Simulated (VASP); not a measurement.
Here is a VASP 6.6.1 calculation.

The input INCAR:

```
SYSTEM = H3C
  PREC = Accurate
  ENCUT = 520
  EDIFF = 1E-6
  ISMEAR = 0
  SIGMA = 0.005
  LREAL = .FALSE.
  LASPH = .TRUE.
  NELM = 120
  ALGO = Normal
  ISIF = 2
  LWAVE = .FALSE.
  LCHARG = .FALSE.
  GGA = RP
  NBANDS = 17
  GGA_COMPAT = .FALSE.
  NELMDL = -8
```

Contents of KPOINTS:

```
Automatic mesh
0
G
  1 1 1
  0 0 0
```

File POSCAR:

```
H3C
1.0
   13.0840340850      0.0000000000      0.0000000000
    0.0000000000     13.5840340850      0.0000000000
    0.0000000000      0.0000000000     14.0840340850
C H
2 6
Direct
    0.5593326700      0.5133833000      0.5063818900
    0.4449241100      0.4961193500      0.4927053900
    0.5750977100      0.5520009700      0.5733316800
    0.6017809900      0.4436349700      0.5079718900
    0.5913683400      0.5581417700      0.4486433500
    0.4128707200      0.4514238700      0.5504837500
    0.4291657900      0.4574443200      0.4257960500
    0.4024888900      0.5658810000      0.4910565100
```

Potentials or basis: VASP PAW PBE potentials, release 64 (C, H).

Launch:

```sh
$ cat potpaw_PBE.64/C/POTCAR potpaw_PBE.64/H/POTCAR > POTCAR
$ mpirun -np 1 vasp_gam > vasp.out
```

Question: What does it give for the gap between the frontier levels?

Answer: 7.52 eV.

Question: Estimate the largest force.

Answer: 0.171 eV/Å.

Forces in eV/Å, atoms in the order of the input:
```
C    0.167  0.028  0.024
C   -0.168 -0.024 -0.019
H    0.022  0.035  0.061
H    0.045 -0.061  0.002
H    0.036  0.041 -0.053
H   -0.036 -0.041  0.052
H   -0.023 -0.036 -0.065
H   -0.044  0.059 -0.003
```

Caveat: the PAW data sets were made with another functional, which shifts forces and pressure a little.

The RPBE single point behind this (8 atoms in its input) needed 6.8 min of wall time on one MPI rank of Intel Xeon 8481C. The host was shared with other jobs, which can slow a run.
